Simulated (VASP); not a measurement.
# SiC (l.b) in VASP: single point with LDA

Aim: the single point of SiC (l.b) with LDA.

Everything below comes from runs of VASP 6.6.1. Logs are shortened: lines on timing, memory, paths and dates and some standing lists are left out, and cuts for length are marked.

**1. The cell of the first run**

The cell holds a slab with vacuum, 2 atoms: a = 3.110 Å, b = 3.110 Å, c = 18.000 Å, α = 90.00°, β = 90.00°, γ = 120.00°.

**2. Single point, LDA**

Contents of INCAR:

```
SYSTEM = SiC
PREC = Accurate
ENCUT = 520
EDIFF = 1E-6
ISMEAR = 0
SIGMA = 0.04
LREAL = .False.
LASPH = .True.
NELM = 120
ALGO = Normal
ISIF = 2
LWAVE = .False.
LCHARG = .True.
LDIPOL = .True.
IDIPOL = 3
DIPOL = 0.5 0.5 0.608
GGA = CA
LELF = .True.
LVHAR = .True.
LVACPOTAV = .True.
NBANDS = 11
GGA_COMPAT = .False.
NELMDL = -8
```

Contents of KPOINTS:

```
regular mesh
0
Gamma
  12 12 1
  0 0 0
```

Contents of POSCAR:

```
SiC
1.0
    3.1101525715      0.0000000000      0.0000000000
   -1.5550762857      2.6934711365      0.0000000000
    0.0000000000      0.0000000000     18.0000000000
Si C
1 1
Direct
    0.0000000000      0.0000000000      0.6074550827
    0.6666666667      0.3333333333      0.6077715687
```

Potentials or basis: VASP PAW LDA potentials, release 64 (Si, C).

Command:

```bash
$ cat potpaw_LDA.64/Si/POTCAR potpaw_LDA.64/C/POTCAR > POTCAR
$ mpirun -np 1 vasp_std > vasp.out
```

OUTCAR:

```text
SYSTEM = SiC
   PREC = Accurate
   ENCUT = 520
   EDIFF = 1E-6
   ISMEAR = 0
   LREAL = .False.
   LASPH = .True.
   NELM = 120
   ISIF = 2
   GGA = CA
   NELMDL = -8

 ion  position               nearest neighbor table
   1  0.000  0.000  0.607-   2 1.80   2 1.80   2 1.80
   2  0.667  0.333  0.608-   1 1.80   1 1.80   1 1.80

  LATTYP: Found a hexagonal cell.
 ALAT       =     3.1101525715
 C/A-ratio  =     5.7874974253

  Lattice vectors:

 A1 = (   3.1101525715,   0.0000000000,   0.0000000000)
 A2 = (  -1.5550762857,   2.6934711365,   0.0000000000)
 A3 = (   0.0000000000,   0.0000000000,  18.0000000000)

Analysis of symmetry for initial positions (statically):
=====================================================================
 Subroutine PRICEL returns:
 Original cell was already a primitive cell.

 Routine SETGRP: Setting up the symmetry group for a
 hexagonal supercell.

 Subroutine GETGRP returns: Found  6 space group operations
 (whereof  6 operations were pure point group operations)
 out of a pool of 24 trial point group operations.

The static configuration has the point symmetry C_3v.

Analysis of symmetry for dynamics (positions and initial velocities):
=====================================================================
 Subroutine PRICEL returns:
 Original cell was already a primitive cell.

 Routine SETGRP: Setting up the symmetry group for a
 hexagonal supercell.

 Subroutine GETGRP returns: Found  6 space group operations
 (whereof  6 operations were pure point group operations)
 out of a pool of 24 trial point group operations.

The dynamic configuration has the point symmetry C_3v.

 Subroutine INISYM returns: Found  6 space group operations
 (whereof  6 operations are pure point group operations),
 and found     1 'primitive' translations

----------------------------------------------------------------------------------------

                                     Primitive cell

  volume of cell :     150.7879

  direct lattice vectors                    reciprocal lattice vectors
     3.110152572  0.000000000  0.000000000     0.321527635  0.185634066  0.000000000
    -1.555076286  2.693471136  0.000000000     0.000000000  0.371268133  0.000000000
     0.000000000  0.000000000 18.000000000     0.000000000  0.000000000  0.055555556

  length of vectors
     3.110152572  3.110152571 18.000000000     0.371268133  0.371268133  0.055555556

  position of ions in fractional coordinates (direct lattice)
     0.000000000  0.000000000  0.607455083
     0.666666667  0.333333333  0.607771569

  ion indices of the primitive-cell ions
   primitive index   ion index
                 1           1
                 2           2

----------------------------------------------------------------------------------------

 KPOINTS: regular mesh

Automatic generation of k-mesh.
 Grid dimensions read from file:
 generate k-points for:   12   12    1

 Generating k-lattice:

  Cartesian coordinates                     Fractional coordinates (reciprocal lattice)
     0.026793970  0.015469506  0.000000000     0.083333333  0.000000000  0.000000000
     0.000000000  0.030939011  0.000000000     0.000000000  0.083333333  0.000000000
     0.000000000  0.000000000  0.055555556     0.000000000  0.000000000  1.000000000

  Length of vectors
     0.030939011  0.030939011  0.055555556

  Shift w.r.t. Gamma in fractional coordinates (k-lattice)
     0.000000000  0.000000000  0.000000000

 Subroutine IBZKPT returns following result:
 ===========================================

 Found     19 irreducible k-points:

 Following reciprocal coordinates:
            Coordinates               Weight
  0.000000  0.000000  0.000000      1.000000
  0.083333 -0.000000  0.000000      6.000000
  0.166667 -0.000000  0.000000      6.000000
  0.250000 -0.000000  0.000000      6.000000
  0.333333 -0.000000  0.000000      6.000000
  0.416667 -0.000000  0.000000      6.000000
[... 11 lines left out ...]
  0.333333  0.250000  0.000000     12.000000
  0.333333  0.333333  0.000000      2.000000
   k-points           NKPTS =     19   k-points in BZ     NKDIM =     19   number of bands    NBANDS=     11
   number of dos      NEDOS =    301   number of ions     NIONS =      2
   total plane-waves  NPLWV =  80640
   dimension x,y,z NGX =    24 NGY =   24 NGZ =  140
   dimension x,y,z NGXF=    48 NGYF=   48 NGZF=  280
   ions per type =               1   1
   NGX,Y,Z   is equivalent  to a cutoff of  12.83, 12.83, 12.93 a.u.
   NGXF,Y,Z  is equivalent  to a cutoff of  25.66, 25.66, 25.86 a.u.
 SYSTEM =  SiC
   PREC   = accura    normal or accurate (medium, high low for compatibility)
   ISTART =      0    job   : 0-new  1-cont  2-samecut
   ICHARG =      2    charge: 1-file 2-atom 10-const
   ISPIN  =      1    spin polarized calculation?
   LNONCOLLINEAR =      F non collinear calculations
   LSORBIT =      F    spin-orbit coupling
   LASPH  =      T    aspherical Exc in radial PAW
   ENCUT  =  520.0 eV  38.22 Ry    6.18 a.u.   5.78  5.78 33.47*2*pi/ulx,y,z
   NELM   =    120;   NELMIN=  2; NELMDL= -8     # of ELM steps
   EDIFF  = 0.1E-05   stopping-criterion for ELM
   LREAL  =      F    real-space projection
   EDIFFG = 0.1E-04   stopping-criterion for IOM
   NSW    =      0    number of steps for IOM
   IBRION =     -1    ionic relax: 0-MD 1-quasi-New 2-CG
   NFREE  =      0    steps in history (QN), initial steepest desc. (CG)
   ISIF   =      2    stress and relaxation
   ISYM   =      2    0-nonsym 1-usesym 2-fastsym
   POTIM  = 0.5000    time-step for ionic-motion
   TEBEG  =    0.0;   TEEND  =   0.0 temperature during run
   PSTRESS=    0.0 pullay stress
   NELECT =       8.0000    total number of electrons
   NUPDOWN=      -1.0000    fix difference up-down
   EMIN   =  10.00;   EMAX   =-10.00  energy-range for DOS
   EFERMI =   0.00;   METHOD = LEGACY
   ISMEAR =     0;   SIGMA  =   0.04  broadening in eV -4-tet -1-fermi 0-gaus
   EFERMI_NEDOS =   21; number of points for ismear=-14 and -15
   IALGO  =     38    algorithm
   IMIX   =      4    mixing-type and parameters
     AMIX     =   0.40;   BMIX     =  1.00
     AMIX_MAG =   1.60;   BMIX_MAG =  1.00
  volume/ion in A,a.u.               =      75.39       508.78
  Fermi-wavevector in a.u.,A,eV,Ry     =   0.615152  1.162469  5.148613  0.378412
  Thomas-Fermi vector in A             =   1.672419
   LORBIT       =      0    0 simple, 1 ext, 2 COOP (PROOUT), +10 PAW based schemes
   GGA     = CA    functional components
   LHFCALC =     F    Hartree Fock is set to
   AEXX    =    0.0000 exact exchange contribution
   IVDW    =     0    specifies the selected vdW correction
   LEPSILON=     F    determine dielectric tensor
   LRPA    =     F    only Hartree local field effects (RPA)
 non-spin polarized calculation
 Gauss-broadening in eV      SIGMA  =   0.04
  energy-cutoff  :      520.00
  volume of cell :      150.79
 maximum number of plane-waves:      4082
 NGX is ok and might be reduce to    24
   NGX = 11   NGY = 11   NGZ = 67

 dipolmoment           0.000000      0.000000     -0.000000 electrons x Angstroem

 number of electron       8.0000000 magnetization

 dipolmoment           0.000000      0.000000      0.001363 electrons x Angstroem

 Free energy of the ion-electron system (eV)
  ---------------------------------------------------
  ext. energy  EPLUGINS =         0.00000000
  ---------------------------------------------------
  free energy    TOTEN  =       -15.32572752 eV

  energy without entropy =      -15.32572752  energy(sigma->0) =      -15.32572752

 E-fermi :  -3.2663     XC(G=0):  -2.4646

 val. band max:       -3.4325169880   @ k =   0.3333   0.3333   0.0000
 cond. band min:      -0.9947233965   @ k =   0.5000  -0.0000   0.0000
 fundamental gap:      2.4377935915
 Fermi energy:        -3.2663040672

 k-point     1 :       0.0000    0.0000    0.0000
  band No.  band energies     occupation
      1     -16.9495      2.00000
      2      -7.1889      2.00000
      3      -4.7894      2.00000
      4      -4.7894      2.00000
      5      -0.3803      0.00000
      6       1.5312      0.00000
      7       1.9053      0.00000
      8       2.7373      0.00000
      9       3.1683      0.00000
     10       3.8746      0.00000
     11       3.8746      0.00000

 k-point     2 :       0.0833   -0.0000    0.0000
  band No.  band energies     occupation
      1     -16.8361      2.00000
      2      -7.0702      2.00000
      3      -5.2833      2.00000
      4      -4.9244      2.00000
      5      -0.1907      0.00000
      6       1.6524      0.00000
      7       2.0575      0.00000
      8       2.8872      0.00000
      9       3.2677      0.00000
     10       3.6410      0.00000
     11       4.2311      0.00000

 k-point     3 :       0.1667   -0.0000    0.0000
  band No.  band energies     occupation
      1     -16.4996      2.00000
      2      -6.7178      2.00000
      3      -6.4694      2.00000
      4      -5.2585      2.00000
      5       0.2386      0.00000
      6       1.9713      0.00000
      7       2.3705      0.00000
      8       2.7725      0.00000
      9       3.4293      0.00000
     10       3.8237      0.00000
     11       4.6426      0.00000
[... 197 lines left out ...]
 k-point    18 :       0.3333    0.2500    0.0000
  band No.  band energies     occupation
      1     -13.6229      2.00000
      2     -10.6962      2.00000
      3      -8.6054      2.00000
      4      -3.7034      2.00000
      5      -0.8012      0.00000
      6       3.1464      0.00000
      7       3.7247      0.00000
      8       4.7314      0.00000
      9       6.6531      0.00000
     10       7.0358      0.00000
     11       7.4181      0.00000

 k-point    19 :       0.3333    0.3333    0.0000
  band No.  band energies     occupation
      1     -13.3819      2.00000
      2     -10.7013      2.00000
      3      -9.0851      2.00000
      4      -3.4325      2.00000
      5      -0.9802      0.00000
      6       3.3195      0.00000
      7       3.6301      0.00000
      8       5.1373      0.00000
      9       7.0834      0.00000
     10       8.1279      0.00000
     11       8.1823      0.00000

------------------------ aborting loop because EDIFF is reached ----------------------------------------

  FORCE on cell =-STRESS in cart. coord.  units (eV):
  Direction    XX          YY          ZZ          XY          YZ          ZX
  --------------------------------------------------------------------------------------
  -------------------------------------------------------------------------------------
  Total       -1.6497709     -1.6497709     -0.0071313     -0.0000000      0.0000000      0.0000000
  in kB      -17.5294261    -17.5294261     -0.0757731     -0.0000000      0.0000000      0.0000000
  external PRESSURE =     -11.7115418 kB  Pullay stress =       0.0000000 kB

 VOLUME and BASIS-vectors are now :
 -----------------------------------------------------------------------------
  energy-cutoff  :      520.00
  volume of cell :      150.79
      direct lattice vectors                 reciprocal lattice vectors
     3.110152572  0.000000000  0.000000000     0.321527635  0.185634066  0.000000000
    -1.555076286  2.693471136  0.000000000     0.000000000  0.371268133  0.000000000
     0.000000000  0.000000000 18.000000000     0.000000000  0.000000000  0.055555556

 POSITION                                       TOTAL-FORCE (eV/Angst)
 -----------------------------------------------------------------------------------
      0.00000      0.00000     10.93419        -0.000000      0.000000      0.036153
      1.55508      0.89782     10.93989         0.000000     -0.000000     -0.036153
 -----------------------------------------------------------------------------------
    total drift:                               -0.000000      0.000000      0.000098

  FREE ENERGIE OF THE ION-ELECTRON SYSTEM (eV)
  ---------------------------------------------------
  free  energy   TOTEN  =       -15.3257275201 eV

  energy  without entropy=      -15.3257275201  energy(sigma->0) =      -15.32572752

 vacuum level on the upper side and lower side of the slab         1.872         1.843
```

It took 21 s on 1 thread of Intel Xeon 6975P-C (Granite Rapids), shared host; peak memory 0.22 GiB.

Results:

```
Free energy            : -15.3257 eV
Largest force          : 0.036 eV/Å
Band gap on the k mesh : 2.44 eV, indirect (least direct gap 2.45 eV)
```

Forces on the atoms (eV/Å):
```
Si   0.000  0.000  0.036
C    0.000  0.000 -0.036
```
